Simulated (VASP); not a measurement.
# ZrMo3C in VASP: further runs

ZrMo3C is run at these levels: PBE; tasks: single point.

Everything below comes from runs of VASP 6.6.1. Logs are shortened: lines on timing, memory, paths and dates and some standing lists are left out, and cuts for length are marked.

## Step 1: The cell of the first run

Symmetry: P4/mmm, No. 123, tetragonal system. The conventional cell has a = 4.835 Å, b = 4.835 Å, c = 3.956 Å, α = 90.00°, β = 90.00°, γ = 90.00°. Within 4.1 Å of Zr (site symmetry 4/mmm) lie 16 Mo at 3.12 to 3.95 Å and 4 C at 3.42 Å and 2 Zr at 3.96 Å. Mo (site symmetry mmm) has 2 Mo at 2.42 Å and 4 Zr at 3.12 Å and 4 C at 3.12 Å within 3.2 Å. Mo (site symmetry 4/mmm) has 2 C at 1.98 Å and 4 Mo at 2.42 Å within 2.6 Å. C (site symmetry 4/mmm) has 2 Mo at 1.98 Å within 2.6 Å.

The cell was generated, and may not be a known phase.

## Step 2: Single point, PBE

Input file INCAR:

```
  PREC = Accurate
  ENCUT = 600
  EDIFF = 1E-6
  ISMEAR = 0
  SIGMA = 0.2
  LREAL = False
  LASPH = True
  NELM = 120
  ALGO = Normal
  ISIF = 2
  LWAVE = False
  LCHARG = True
  GGA = PE
  LELF = True
  LVHAR = True
  NBANDS = 37
  GGA_COMPAT = False
```

Input file KPOINTS:

```
Automatic mesh
0
Gamma
  4 4 4
```

Input file POSCAR:

```
ZrMo3C
1.0
    4.8351824196      0.0000000000      0.0000000000
    0.0000000000      4.8351824196      0.0000000000
    0.0000000000      0.0000000000      3.9556504846
Zr Mo C
1 3 1
Direct
    0.5000000000      0.5000000000      0.0000000000
    0.5000000000      0.0000000000      0.5000000000
    0.0000000000      0.5000000000      0.5000000000
    0.0000000000      0.0000000000      0.5000000000
    0.0000000000      0.0000000000      0.0000000000
```

Potentials or basis: VASP PAW PBE potentials, release 64 (Zr_sv, Mo_sv, C).

Command:

```console
> cat potpaw_PBE.64/Zr_sv/POTCAR potpaw_PBE.64/Mo_sv/POTCAR potpaw_PBE.64/C/POTCAR > POTCAR
> mpirun -np 1 vasp_std > vasp.out
```

OUTCAR:

```text
PREC = Accurate
   ENCUT = 600
   EDIFF = 1E-6
   ISMEAR = 0
   LREAL = False
   LASPH = True
   NELM = 120
   ISIF = 2
   GGA = PE

 ion  position               nearest neighbor table
   1  0.500  0.500  0.000-   2 3.12   3 3.12   2 3.12   3 3.12   2 3.12   2 3.12   3 3.12   3 3.12

   2  0.500  0.000  0.500-   4 2.42   4 2.42   1 3.12   1 3.12   1 3.12   1 3.12   3 3.42   3 3.42
                             3 3.42   3 3.42
   3  0.000  0.500  0.500-   4 2.42   4 2.42   1 3.12   1 3.12   1 3.12   1 3.12   2 3.42   2 3.42
                             2 3.42   2 3.42
   4  0.000  0.000  0.500-   5 1.98   5 1.98   2 2.42   3 2.42   3 2.42   2 2.42
   5  0.000  0.000  0.000-   4 1.98   4 1.98

  LATTYP: Found a simple tetragonal cell.
 ALAT       =     4.8351824196
 C/A-ratio  =     0.8180974659

  Lattice vectors:

 A1 = (   4.8351824196,   0.0000000000,   0.0000000000)
 A2 = (   0.0000000000,   4.8351824196,   0.0000000000)
 A3 = (   0.0000000000,   0.0000000000,   3.9556504846)

Analysis of symmetry for initial positions (statically):
=====================================================================
 Subroutine PRICEL returns:
 Original cell was already a primitive cell.

 Routine SETGRP: Setting up the symmetry group for a
 simple tetragonal supercell.

 Subroutine GETGRP returns: Found 16 space group operations
 (whereof 16 operations were pure point group operations)
 out of a pool of 16 trial point group operations.

The static configuration has the point symmetry D_4h.

Analysis of symmetry for dynamics (positions and initial velocities):
=====================================================================
 Subroutine PRICEL returns:
 Original cell was already a primitive cell.

 Routine SETGRP: Setting up the symmetry group for a
 simple tetragonal supercell.

 Subroutine GETGRP returns: Found 16 space group operations
 (whereof 16 operations were pure point group operations)
 out of a pool of 16 trial point group operations.

The dynamic configuration has the point symmetry D_4h.

 Subroutine INISYM returns: Found 16 space group operations
 (whereof 16 operations are pure point group operations),
 and found     1 'primitive' translations

----------------------------------------------------------------------------------------

[... 89 lines left out ...]
   ENCUT  =  600.0 eV  44.10 Ry    6.64 a.u.   9.66  9.66  7.90*2*pi/ulx,y,z
   NELM   =    120;   NELMIN=  2; NELMDL= -5     # of ELM steps
   EDIFF  = 0.1E-05   stopping-criterion for ELM
   LREAL  =      F    real-space projection
   EDIFFG = 0.1E-04   stopping-criterion for IOM
   NSW    =      0    number of steps for IOM
   IBRION =     -1    ionic relax: 0-MD 1-quasi-New 2-CG
   NFREE  =      0    steps in history (QN), initial steepest desc. (CG)
   ISIF   =      2    stress and relaxation
   ISYM   =      2    0-nonsym 1-usesym 2-fastsym
   POTIM  = 0.5000    time-step for ionic-motion
   TEBEG  =    0.0;   TEEND  =   0.0 temperature during run
   PSTRESS=    0.0 pullay stress
   NELECT =      58.0000    total number of electrons
   NUPDOWN=      -1.0000    fix difference up-down
   EMIN   =  10.00;   EMAX   =-10.00  energy-range for DOS
   EFERMI =   0.00;   METHOD = LEGACY
   ISMEAR =     0;   SIGMA  =   0.20  broadening in eV -4-tet -1-fermi 0-gaus
   EFERMI_NEDOS =   21; number of points for ismear=-14 and -15
   IALGO  =     38    algorithm
   IMIX   =      4    mixing-type and parameters
     AMIX     =   0.40;   BMIX     =  1.00
     AMIX_MAG =   1.60;   BMIX_MAG =  1.00
  volume/ion in A,a.u.               =      18.50       124.82
  Fermi-wavevector in a.u.,A,eV,Ry     =   1.401317  2.648104 26.717602  1.963688
  Thomas-Fermi vector in A             =   2.524190
   LORBIT       =      0    0 simple, 1 ext, 2 COOP (PROOUT), +10 PAW based schemes
   GGA     = PE    functional components
   LHFCALC =     F    Hartree Fock is set to
   AEXX    =    0.0000 exact exchange contribution
   IVDW    =     0    specifies the selected vdW correction
   LEPSILON=     F    determine dielectric tensor
   LRPA    =     F    only Hartree local field effects (RPA)
 non-spin polarized calculation
 Gauss-broadening in eV      SIGMA  =   0.20
  energy-cutoff  :      600.00
  volume of cell :       92.48
 maximum number of plane-waves:      3105
 NGX is ok and might be reduce to    40

 number of electron      57.9999997 magnetization

 Free energy of the ion-electron system (eV)
  ---------------------------------------------------
  ext. energy  EPLUGINS =         0.00000000
  ---------------------------------------------------
  free energy    TOTEN  =       -43.11054524 eV

  energy without entropy =      -42.96649649  energy(sigma->0) =      -43.03852086

 E-fermi :   8.3959     XC(G=0): -11.5295

 val. band max:        8.3774625740   @ k =   0.5000   0.5000   0.2500
 cond. band min:       8.4163443024   @ k =   0.0000   0.0000   0.5000
 fundamental gap:      0.0388817284
 Fermi energy:         8.3959192497

 k-point     1 :       0.0000    0.0000    0.0000
  band No.  band energies     occupation
      1     -52.4877      2.00000
      2     -52.2158      2.00000
      3     -51.9020      2.00000
      4     -40.8035      2.00000
      5     -27.7491      2.00000
      6     -27.7491      2.00000
[... 709 lines left out ...]
     36      10.8261      0.00000
     37      10.9622      0.00000

------------------------ aborting loop because EDIFF is reached ----------------------------------------

  FORCE on cell =-STRESS in cart. coord.  units (eV):
  Direction    XX          YY          ZZ          XY          YZ          ZX
  --------------------------------------------------------------------------------------
  -------------------------------------------------------------------------------------
  Total        0.2906093      0.2906093      0.2035141      0.0000000      0.0000000      0.0000000
  in kB        5.0347323      5.0347323      3.5258314      0.0000000      0.0000000      0.0000000
  external PRESSURE =       4.5317654 kB  Pullay stress =       0.0000000 kB

 VOLUME and BASIS-vectors are now :
 -----------------------------------------------------------------------------
  energy-cutoff  :      600.00
  volume of cell :       92.48
      direct lattice vectors                 reciprocal lattice vectors
     4.835182420  0.000000000  0.000000000     0.206817430  0.000000000  0.000000000
     0.000000000  4.835182420  0.000000000     0.000000000  0.206817430  0.000000000
     0.000000000  0.000000000  3.955650485     0.000000000  0.000000000  0.252802922

 POSITION                                       TOTAL-FORCE (eV/Angst)
 -----------------------------------------------------------------------------------
      2.41759      2.41759      0.00000         0.000000      0.000000      0.000000
      2.41759      0.00000      1.97783         0.000000      0.000000      0.000000
      0.00000      2.41759      1.97783         0.000000      0.000000      0.000000
      0.00000      0.00000      1.97783         0.000000      0.000000      0.000000
      0.00000      0.00000      0.00000         0.000000      0.000000      0.000000
 -----------------------------------------------------------------------------------
    total drift:                                0.000000      0.000000     -0.000000

  FREE ENERGIE OF THE ION-ELECTRON SYSTEM (eV)
  ---------------------------------------------------
  free  energy   TOTEN  =       -43.1105452394 eV

  energy  without entropy=      -42.9664964902  energy(sigma->0) =      -43.03852086
```

OSZICAR:

```text
N       E                     dE             d eps       ncg     rms          rms(c)
DAV:   1     0.714589209901E+03    0.71459E+03   -0.37426E+04  1332   0.176E+03
DAV:   2    -0.990072723030E+01   -0.72449E+03   -0.70981E+03  1430   0.512E+02
DAV:   3    -0.456626000863E+02   -0.35762E+02   -0.34734E+02  2168   0.975E+01
DAV:   4    -0.470215492813E+02   -0.13589E+01   -0.13437E+01  1864   0.139E+01
DAV:   5    -0.470701710313E+02   -0.48622E-01   -0.48562E-01  1859   0.226E+00    0.303E+01
DAV:   6    -0.451875044362E+02    0.18827E+01   -0.36483E+01  1687   0.236E+01    0.161E+01
DAV:   7    -0.437494541907E+02    0.14381E+01   -0.18102E+01  1734   0.168E+01    0.861E+00
DAV:   8    -0.432261344568E+02    0.52332E+00   -0.59891E+00  1637   0.106E+01    0.587E+00
DAV:   9    -0.431102939758E+02    0.11584E+00   -0.59458E-01  1588   0.410E+00    0.102E+00
DAV:  10    -0.431140477607E+02   -0.37538E-02   -0.69667E-02  1749   0.109E+00    0.637E-01
DAV:  11    -0.431103772644E+02    0.36705E-02   -0.19686E-02  1739   0.588E-01    0.242E-01
DAV:  12    -0.431105391203E+02   -0.16186E-03   -0.18939E-03  1884   0.223E-01    0.619E-02
DAV:  13    -0.431105540632E+02   -0.14943E-04   -0.22394E-04  1703   0.588E-02    0.322E-02
DAV:  14    -0.431105458152E+02    0.82480E-05   -0.65597E-05  1726   0.349E-02    0.625E-03
DAV:  15    -0.431105452394E+02    0.57575E-06   -0.35901E-06  1262   0.794E-03
   1 F= -.43110545E+02 E0= -.43038521E+02  d E =-.144049E+00
```

Wall time 1.8 min (1 thread of Intel Xeon 8481C, shared host); peak memory 0.26 GiB.

What came out:

| Property | Result |
| --- | --- |
| Free energy | -43.1105 eV |
| Pressure | 0.5 GPa |
| Band gap on the k mesh | zero (bands 29 and 30 overlap by 0.68 eV) |

Stress tensor (GPa, compression positive):
```
0.50 0.00 0.00
0.00 0.50 0.00
0.00 0.00 0.35
```

Caveat: the k points lie up to 0.40 Å⁻¹ apart, too coarse for converged energies and pressures of a metal.

## Step 3: Single point, PBE

This run uses another cell than the first one, of 17.14 Å³/atom.

Input file INCAR:

```
SYSTEM = ZrMo3C
PREC = Accurate ; ENCUT = 600
EDIFF = 1E-6 ; ISMEAR = 0
SIGMA = 0.2 ; LREAL = .FALSE.
LASPH = .TRUE. ; NELM = 120
ALGO = Normal ; ISIF = 2
LWAVE = .FALSE. ; LCHARG = .FALSE.
GGA = PE ; NBANDS = 37
GGA_COMPAT = .FALSE.
```

Input file KPOINTS:

```
regular mesh
0
G
  5 5 2
  0 0 0
```

Input file POSCAR:

```
ZrMo3C
1.0
    2.2140918759     -2.2138781431      0.0000000000
    2.2140918759      2.2138781431      0.0000000000
    0.0000000000      0.0000000000      8.7394914362
Zr Mo C
1 3 1
Direct
    0.5000000000      0.5000000000      0.0000000000
    0.5000000000      0.5000000000      0.3251701419
    0.5000000000      0.5000000000      0.6748298581
    0.0000000000      0.0000000000      0.5000000000
    0.0000000000      0.0000000000      0.0000000000
```

Potentials or basis: VASP PAW PBE potentials, release 64 (Zr_sv, Mo_sv, C).

Command:

```console
> cat potpaw_PBE.64/Zr_sv/POTCAR potpaw_PBE.64/Mo_sv/POTCAR potpaw_PBE.64/C/POTCAR > POTCAR
> mpirun -np 1 vasp_std > vasp.out
```

Wall time 91 s (1 thread of Intel Xeon (Emerald Rapids), shared host); peak memory 0.26 GiB.

It converged, with:

```
Free energy            : -46.8116 eV
Pressure               : 0.3 GPa
Largest force          : 0.023 eV/Å
Band gap on the k mesh : zero (bands 29 and 30 overlap by 0.34 eV)
```

Forces on the atoms (eV/Å):
```
Zr   0.000  0.000  0.000
Mo   0.000  0.000 -0.023
Mo   0.000  0.000  0.023
Mo   0.000  0.000  0.000
C    0.000  0.000  0.000
```

Stress tensor (GPa, compression positive):
```
0.25 0.00 0.00
0.00 0.28 0.00
0.00 0.00 0.37
```

Levels at points of the mesh, in eV from the Fermi level:
```tsv
k point	band 27	band 28	band 29	band 30	band 31	band 32
(0.00, 0.00, 0.00)	-0.66	-0.34	0.01	0.01	0.74	1.39
(0.00, 0.00, 0.50)	-0.66	-0.18	-0.11	-0.11	0.61	1.37
```

Caveat: the k points lie up to 0.40 Å⁻¹ apart.

The gap in the log of VASP goes by the Fermi energy; the results here count the filled bands.